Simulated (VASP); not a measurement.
A run of VASP 6.6.1 is set up as follows.

File INCAR:

```
  PREC = Accurate
  ENCUT = 600
  EDIFF = 1E-6
  ISMEAR = 1
  SIGMA = 0.15
  LREAL = False
  LASPH = True
  NELM = 200
  ALGO = Normal
  ISIF = 2
  LWAVE = False
  LCHARG = True
  ISPIN = 2
  MAGMOM = 2.5 0
  LORBIT = 11
  LMAXMIX = 4
  GGA = CA
  LELF = True
  LVHAR = True
  NBANDS = 18
  GGA_COMPAT = False
```

Contents of KPOINTS:

```
Automatic mesh
0
Gamma
  11 11 11
```

The input POSCAR:

```
CoO
1.0
   -1.5179870460      1.5179870460      2.1212036915
    1.5179870460     -1.5179870460      2.1212036915
    1.5179870460      1.5179870460     -2.1212036915
Co O
1 1
Direct
    0.0000000000      0.0000000000      0.0000000000
    0.5000000000      0.5000000000      0.0000000000
```

Potentials or basis: VASP PAW LDA potentials, release 64 (Co, O).

Launch:

```sh
$ cat potpaw_LDA.64/Co/POTCAR potpaw_LDA.64/O/POTCAR > POTCAR
$ mpirun -np 1 vasp_std > vasp.out
```

Q: What does it give for the pressure?

A: -21.8 GPa.

Q: Predict the site moments.

A: Co +2.45; O +0.31 μB.

Q: Predict the net moment.

A: 2.82 μB per cell.

Stress tensor (GPa, compression positive):
```
-21.67   0.00   0.00
  0.00 -21.67   0.00
  0.00   0.00 -22.10
```

Caveat: the cell stands under tension; a cell with one magnetic atom can't hold antiferromagnetic order, which such compounds often take.

Run time: the LDA single point behind this (2 atoms in its input) took 2.4 min (wall time) on one MPI rank of Intel Xeon 8259CL. The host was shared with other jobs.
